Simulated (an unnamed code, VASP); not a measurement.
Zr4W in VASP and in the unnamed code

INCAR

```
SYSTEM = Zr4W
PREC = Accurate
ENCUT = 520
EDIFF = 1E-6
ISMEAR = 0
SIGMA = 0.1
LREAL = .False.
LASPH = .True.
NELM = 100
ALGO = Fast
ISIF = 2
LWAVE = .False.
LCHARG = .True.
GGA = PE
LELF = .True.
LVHAR = .True.
NBANDS = 39
```

KPOINTS

```
regular mesh
0
Gamma
  10 10 6
  0 0 0
```

Contents of POSCAR:

```
Zr4W
1.0
    3.8475053113      0.0000000000      0.0000000000
    0.0000000000      3.8475053113      0.0000000000
    0.0000000000      0.0000000000      7.6639143620
Zr W
4 1
Direct
    0.5000000000      0.5000000000      0.3250907456
    0.0000000000      0.5000000000      0.0000000000
    0.5000000000      0.5000000000      0.6749092544
    0.5000000000      0.0000000000      0.0000000000
    0.0000000000      0.0000000000      0.5000000000
```

Input for the unnamed code:

```yaml
crystal:
  lattice:
    - [3.8475053113, 0.0, 0.0]
    - [0.0, 3.8475053113, 0.0]
    - [0.0, 0.0, 7.663914362]
  atoms:
    - { symbol: Zr, position: [0.5, 0.5, 0.3250907456] }
    - { symbol: Zr, position: [0.0, 0.5, 0.0] }
    - { symbol: Zr, position: [0.5, 0.5, 0.6749092544] }
    - { symbol: Zr, position: [0.5, 0.0, 0.0] }
    - { symbol: W, position: [0.0, 0.0, 0.5] }
basis:
  ecutwfc: 420
kpoints:
  mp_grid: { grid: [10, 10, 6] }
  band_path:
    path:
      - [[0.0, 0.0, 0.0], [0.0, 0.5, 0.0], [0.5, 0.5, 0.0], [0.0, 0.0, 0.0], [0.0, 0.0, 0.5], [0.0, 0.5, 0.5], [0.5, 0.5, 0.5], [0.0, 0.0, 0.5]]
      - [[0.0, 0.5, 0.0], [0.0, 0.5, 0.5]]
      - [[0.5, 0.5, 0.0], [0.5, 0.5, 0.5]]
    npoints: 14
hamiltonian:
  xc: pbe
scf:
  occupations: { method: gaussian, width: 0.1 }
  n_extra_bands: 12
output:
  forces: true
  stress: true
  eigenvalues: true
  populations: true
  dos: { projected: true, de: 0.02, nscf_kmesh: { grid: [12, 12, 8] } }
  bader: true
  write_density: true
  write_potential: true
  elf: true
  volumetric_format: npy
```

Alike in both runs: task single point; functional PBE; k mesh 10 × 10 × 6; occupations gaussian, width 0.1 eV; no spin polarisation.

|  | VASP | unnamed code |
| --- | --- | --- |
| version | VASP 6.6.1 | unnamed code |
| potentials or method | VASP PAW PBE potentials, release 64 (Zr_sv, W_sv) | scalar-relativistic, plane waves, PAW |
| plane-wave cutoff (eV) | 520 | 420 |
| valence electrons in the cell | 62 | 62 |

The unnamed code gave:

- gap on the k mesh at the Fermi level (eV): none
- pressure (GPa): 0.0
- rms of the force components (eV/Å): 0.000

Estimate VASP's values.

gap on the k mesh at the Fermi level (eV): none; pressure (GPa): 0.1; rms of the force components (eV/Å): 0.006.

Atom by atom the forces differ by 0.006 eV/Å (rms over components). A gap of «none» marks a metal or a gap that the smearing closes.

Spin-orbit coupling is off throughout.

Time and hardware:

|  | VASP | unnamed code |
| --- | --- | --- |
| wall time | not given | 81 s |
| run on | 1 core | 1 thread |
| processor | virtual AMD Turin | Arm Neoverse V2 |
| launch command | `mpirun -np 1 vasp_std > vasp.out` | `dft run input.yaml --threads 1 --pin off --max-ram 2560MiB --backend cpu --events-out ev --progress --plain --runs-dir out` |

Each time is that of a single run on a host shared with other jobs, which can slow it. A time includes anything else that the run computed. The unnamed code was a development build. These times show the scale of the cost.
